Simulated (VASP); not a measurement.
# AlNiP in VASP: single point with PBE+D3(BJ)

Aim: the single point of AlNiP with PBE+D3(BJ).

All numbers are computed with VASP 6.6.1; they aren't measurements. Logs are shortened: lines on timing, memory, paths and dates and some standing lists are left out, and cuts for length are marked.

**1. The cell of the first run**

The cell holds a slab with vacuum, 3 atoms: a = 3.926 Å, b = 3.926 Å, c = 15.509 Å, α = 90.00°, β = 90.00°, γ = 120.00°.

**2. Single point, PBE+D3(BJ), collinear spin, ferromagnetic start**

Input file INCAR:

```
SYSTEM = AlNiP
PREC = Accurate
ENCUT = 520
EDIFF = 1E-6
ISMEAR = 0
SIGMA = 0.05
LREAL = .FALSE.
LASPH = .TRUE.
NELM = 200
ALGO = Normal
ISIF = 2
LWAVE = .FALSE.
LCHARG = .FALSE.
ISPIN = 2
MAGMOM = 0 0 2
LORBIT = 11
LMAXMIX = 4
LDIPOL = .TRUE.
IDIPOL = 3
DIPOL = 0.5 0.5 0.306
GGA = PE
IVDW = 12
NBANDS = 20
GGA_COMPAT = .FALSE.
NELMDL = -8
```

Input file KPOINTS:

```
regular mesh
0
G
  9 9 1
  0 0 0
```

Input file POSCAR:

```
AlNiP
1.0
    3.9263062861      0.0000000000      0.0000000000
   -1.9631531430      3.4002809868      0.0000000000
    0.0000000000      0.0000000000     15.5087552725
Al P Ni
1 1 1
Direct
    0.3333333333      0.6666666667      0.2584833665
    0.6666666667      0.3333333333      0.2579188291
    0.3333333333      0.6666666667      0.4024316255
```

Potentials or basis: VASP PAW PBE potentials, release 64 (Al, P, Ni).

The run is started by

```console
$ cat potpaw_PBE.64/Al/POTCAR potpaw_PBE.64/P/POTCAR potpaw_PBE.64/Ni/POTCAR > POTCAR
$ mpirun -np 1 vasp_std > vasp.out
```

OUTCAR:

```text
SYSTEM = AlNiP
   PREC = Accurate
   ENCUT = 520
   EDIFF = 1E-6
   ISMEAR = 0
   LREAL = .FALSE.
   LASPH = .TRUE.
   NELM = 200
   ISIF = 2
   ISPIN = 2
   LORBIT = 11
   GGA = PE
   IVDW = 12
   NELMDL = -8
 IVDW          = 12

 ion  position               nearest neighbor table
   1  0.333  0.667  0.258-   3 2.23   2 2.27   2 2.27   2 2.27
   2  0.667  0.333  0.258-   1 2.27   1 2.27   1 2.27
   3  0.333  0.667  0.402-   1 2.23

  LATTYP: Found a hexagonal cell.
 ALAT       =     3.9263062861
 C/A-ratio  =     3.9499606354

  Lattice vectors:

 A1 = (   3.9263062861,   0.0000000000,   0.0000000000)
 A2 = (  -1.9631531430,   3.4002809868,   0.0000000000)
 A3 = (   0.0000000000,   0.0000000000,  15.5087552725)

Analysis of symmetry for initial positions (statically):
=====================================================================
 Subroutine PRICEL returns:
 Original cell was already a primitive cell.

 Routine SETGRP: Setting up the symmetry group for a
 hexagonal supercell.

 Subroutine GETGRP returns: Found  6 space group operations
 (whereof  6 operations were pure point group operations)
 out of a pool of 24 trial point group operations.

The static configuration has the point symmetry C_3v.

Analysis of symmetry for dynamics (positions and initial velocities):
=====================================================================
 Subroutine PRICEL returns:
 Original cell was already a primitive cell.

 Routine SETGRP: Setting up the symmetry group for a
 hexagonal supercell.

 Subroutine GETGRP returns: Found  6 space group operations
 (whereof  6 operations were pure point group operations)
 out of a pool of 24 trial point group operations.

The dynamic configuration has the point symmetry C_3v.

Analysis of structural, dynamic, and magnetic symmetry:
=====================================================================
 Subroutine PRICEL returns:
 Original cell was already a primitive cell.

 Routine SETGRP: Setting up the symmetry group for a
 hexagonal supercell.

 Subroutine GETGRP returns: Found  6 space group operations
 (whereof  6 operations were pure point group operations)
 out of a pool of 24 trial point group operations.

The overall configuration has the point symmetry C_3v.

 Subroutine INISYM returns: Found  6 space group operations
 (whereof  6 operations are pure point group operations),
[... 115 lines left out ...]
   LRPA    =     F    only Hartree local field effects (RPA)
 spin polarized calculation
 Gauss-broadening in eV      SIGMA  =   0.05
  energy-cutoff  :      520.00
  volume of cell :      207.05
 maximum number of plane-waves:      5603
 NGX is ok and might be reduce to    30
   NGX = 15   NGY = 15   NGZ = 57

 dipolmoment           0.000000      0.000000     -0.000455 electrons x Angstroem

 number of electron      18.0000007 magnetization      -0.0000305

 number of electron      18.0000007 magnetization       0.0001128

 dipolmoment           0.000000      0.000000      0.001922 electrons x Angstroem

 Free energy of the ion-electron system (eV)
  ---------------------------------------------------
  ext. energy  EPLUGINS =         0.00000000
  ---------------------------------------------------
  free energy    TOTEN  =       -11.70379873 eV

  energy without entropy =      -11.69761393  energy(sigma->0) =      -11.70070633

 E-fermi :  -1.4438     XC(G=0):  -3.6978

 val. band max:       -1.4524155777   @ k =   0.3333   0.2222   0.0000
 cond. band min:      -1.3964143907   @ k =   0.1111   0.1111   0.0000
 fundamental gap:      0.0560011870
 Fermi energy:        -1.4437762385

 spin component 1

 k-point     1 :       0.0000    0.0000    0.0000
  band No.  band energies     occupation
      1     -13.2570      1.00000
      2      -5.4839      1.00000
      3      -3.6189      1.00000
      4      -3.6189      1.00000
      5      -2.6432      1.00000
      6      -2.0397      1.00000
[... 252 lines left out ...]
      6      -1.9918      1.00000
[... 12 lines left out ...]
     19       6.3669      0.00000
     20       6.5689      0.00000
 Fermi energy:        -1.4437762385

 spin component 2

 k-point     1 :       0.0000    0.0000    0.0000
  band No.  band energies     occupation
      1     -13.2570      1.00000
      2      -5.4839      1.00000
      3      -3.6189      1.00000
      4      -3.6189      1.00000
      5      -2.6432      1.00000
      6      -2.0396      1.00000
[... 265 lines left out ...]
     19       6.3712      0.00000
     20       6.5960      0.00000

------------------------ aborting loop because EDIFF is reached ----------------------------------------

 vacuum level on the upper side and lower side of the slab       (xc-potential included)        -0.065        -0.002

 Edisp (eV)   -0.53941

 E8    (eV) :    -0.2415

  FORCE on cell =-STRESS in cart. coord.  units (eV):
  Direction    XX          YY          ZZ          XY          YZ          ZX
  --------------------------------------------------------------------------------------
  -------------------------------------------------------------------------------------
  Total      -0.71060    -0.71060    -0.16737    -0.00000     0.00000     0.00000
  in kB      -5.49869    -5.49869    -1.29513    -0.00000     0.00000     0.00000
  external pressure =       -4.10 kB  Pullay stress =        0.00 kB

 VOLUME and BASIS-vectors are now :
 -----------------------------------------------------------------------------
  energy-cutoff  :      520.00
  volume of cell :      207.05
      direct lattice vectors                 reciprocal lattice vectors
     3.926306286  0.000000000  0.000000000     0.254692305  0.147046671  0.000000000
    -1.963153143  3.400280987  0.000000000     0.000000000  0.294093342  0.000000000
     0.000000000  0.000000000 15.508755273     0.000000000  0.000000000  0.064479707

 POSITION                                       TOTAL-FORCE (eV/Angst)
 -----------------------------------------------------------------------------------
     -0.00000      2.26685      4.00876        -0.000000     -0.000000     -0.266346
      1.96315      1.13343      4.00000        -0.000000      0.000000      0.331786
     -0.00000      2.26685      6.24121         0.000000     -0.000000     -0.065440
 -----------------------------------------------------------------------------------
    total drift:                               -0.000000      0.000000      0.000647

  FREE ENERGIE OF THE ION-ELECTRON SYSTEM (eV)
  ---------------------------------------------------
  free  energy   TOTEN  =       -12.2432125704 eV

  energy  without entropy=      -12.2370277673  energy(sigma->0) =      -12.24012017

 vacuum level on the upper side and lower side of the slab         2.381         2.484

 total charge

# of ion       s       p       d       tot
------------------------------------------
    1        0.416   0.422   0.000   0.839
    2        1.028   1.530   0.000   2.559
    3        0.309   0.090   8.564   8.963
--------------------------------------------------
tot          1.754   2.043   8.564  12.361

 magnetization (x)

# of ion       s       p       d       tot
------------------------------------------
    1       -0.000  -0.000   0.000  -0.000
    2        0.000   0.000   0.000   0.000
    3        0.000   0.000  -0.000  -0.000
--------------------------------------------------
tot          0.000   0.000  -0.000  -0.000
```

OSZICAR:

```text
N       E                     dE             d eps       ncg     rms          rms(c)
DAV:   1     0.850662425687E+02    0.85066E+02   -0.56100E+03   960   0.647E+02
DAV:   2    -0.501849623127E+01   -0.90085E+02   -0.81463E+02  1092   0.148E+02
DAV:   3    -0.132027614129E+02   -0.81843E+01   -0.79100E+01  1268   0.462E+01
[... 29 lines left out ...]
DAV:  33    -0.117037629696E+02   -0.42271E-04   -0.62058E-06  1060   0.149E-02    0.119E-02
DAV:  34    -0.117037859334E+02   -0.22964E-04   -0.26284E-06  1004   0.723E-03    0.654E-03
DAV:  35    -0.117037946197E+02   -0.86863E-05   -0.16635E-06   964   0.875E-03    0.647E-03
DAV:  36    -0.117037963215E+02   -0.17018E-05   -0.42881E-07   892   0.378E-03    0.185E-03
DAV:  37    -0.117037984164E+02   -0.20949E-05   -0.20532E-07   872   0.252E-03    0.298E-03
DAV:  38    -0.117037987333E+02   -0.31695E-06   -0.17604E-07   868   0.300E-03
   1 F= -.12243213E+02 E0= -.12240120E+02  d E =-.618480E-02  mag=    -0.0001
```

Run time: 4.1 min. Hardware: 1 thread of Intel Xeon (Emerald Rapids), shared host; peak memory 0.43 GiB.

What came out:

| Property | Result |
| --- | --- |
| Free energy | -12.2432 eV |
| Largest force | 0.332 eV/Å |
| Band gap on the k mesh | zero (filled and empty bands overlap) |
| Net moment | 0.00 μB per cell |
| Valence electrons inside the program's atomic spheres | Al 0.84; P 2.56; Ni 8.96 |
| Dispersion energy per atom | -0.180 eV |

Forces in eV/Å, atoms in the order of the input:
```
Al   0.000  0.000 -0.266
P    0.000  0.000  0.332
Ni   0.000  0.000 -0.065
```

Levels at points of the mesh, in eV from the Fermi level:
Spin up:
```
           k point  band 6  band 7  band 8  band 9  band 10  band 11  band 12  band 13
(0.00, 0.00, 0.00)   -0.60   -0.48   -0.48   -0.24    -0.24     1.54     3.51     3.65
```
Spin down:
```
           k point  band 7  band 8  band 9  band 10  band 11  band 12
(0.00, 0.00, 0.00)   -0.48   -0.48   -0.24    -0.24     1.54     3.52
```

Caveat: the moments typed at the start vanished in this run.

The gap in the log of VASP goes by the Fermi energy; the results here count the filled bands.